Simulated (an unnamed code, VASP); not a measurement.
Two plane-wave programs on Al3Cu

Contents of INCAR:

```
SYSTEM = Al3Cu
ALGO = Fast ; EDIFF = 1E-7
ENCUT = 520 ; GGA = PS
ISIF = 2 ; ISMEAR = 0
LASPH = .TRUE. ; LCHARG = .FALSE.
LREAL = .FALSE. ; LWAVE = .FALSE.
NBANDS = 18 ; NELM = 60
PREC = Accurate ; SIGMA = 0.1
```

Contents of KPOINTS:

```
k-points
0
G
  8 8 4
  0 0 0
```

The input POSCAR:

```
Al3Cu
1.0
    2.7556511709      0.0068593713      0.0121407218
    0.0068593713      2.8282971855      0.0047033599
    0.0328311123      0.0127188925      7.5882174053
Al Cu
3 1
Direct
   -0.0228853893     -0.0222252180      0.4968470408
    0.4830251217      0.4898903899      0.2382610015
    0.4760903076      0.5384974517      0.7670720734
    0.0095014776      0.0128975920      0.0065834851
```

Input for the unnamed code:

```yaml
crystal:
  lattice:
    - [2.7556511709, 0.0068593713, 0.0121407218]
    - [0.0068593713, 2.8282971855, 0.0047033599]
    - [0.0328311123, 0.0127188925, 7.5882174053]
  atoms:
    - { symbol: Al, position: [-0.0228853893, -0.022225218, 0.4968470408] }
    - { symbol: Al, position: [0.4830251217, 0.4898903899, 0.2382610015] }
    - { symbol: Al, position: [0.4760903076, 0.5384974517, 0.7670720734] }
    - { symbol: Cu, position: [0.0095014776, 0.012897592, 0.0065834851] }
basis:
  ecutwfc: 420
kpoints:
  mp_grid: { grid: [8, 8, 4] }
hamiltonian:
  xc: pbesol
scf:
  occupations: { method: gaussian, width: 0.1 }
output:
  forces: true
  stress: true
  eigenvalues: true
```

Change from the starting cell: kmesh displaced: [8, 8, 4] Gamma-centred.

Alike in both runs: task single point; functional PBEsol; k mesh 8 × 8 × 4; occupations gaussian, width 0.1 eV; no spin polarisation.

|  | VASP | unnamed code |
| --- | --- | --- |
| version | VASP 6.6.1 | unnamed code |
| potentials or method | VASP PAW PBE potentials, release 64 (Al, Cu) | scalar-relativistic, plane waves, PAW |
| plane-wave cutoff (eV) | 520 | 420 |
| valence electrons in the cell | 20 | 28 |

VASP gave:

* gap on the k mesh at the Fermi level (eV): none
* pressure (GPa): -0.6
* traceless stress, the component that is largest in VASP (GPa): 0.86
* rms of the force components (eV/Å): 0.259

**Question.** What did the unnamed code give for the same quantities?

**Answer.** gap on the k mesh at the Fermi level (eV): none; pressure (GPa): -0.8; traceless stress, the component that is largest in VASP (GPa): 0.87; rms of the force components (eV/Å): 0.266.

VASP's potentials were made for PBE, not for PBEsol. Atom by atom the forces differ by 0.009 eV/Å (rms over components). A gap of «none» marks a metal or a gap that the smearing closes. VASP's potentials hold 20 valence electrons a cell and the unnamed code's 28, so a difference there can come from the potentials and not from the codes.

Cost of the runs:

- unnamed code: 18 s of wall time on 1 thread of an Intel Xeon Platinum 8259CL (Skylake/Cascade Lake), started by `dft run input.yaml --threads 1 --pin off --max-ram 2560MiB --backend cpu --events-out ev --progress --plain --runs-dir out`.

Each run was timed once on a shared host, so it is rough. A run may also have computed things that aren't shown. The unnamed code was a development build.
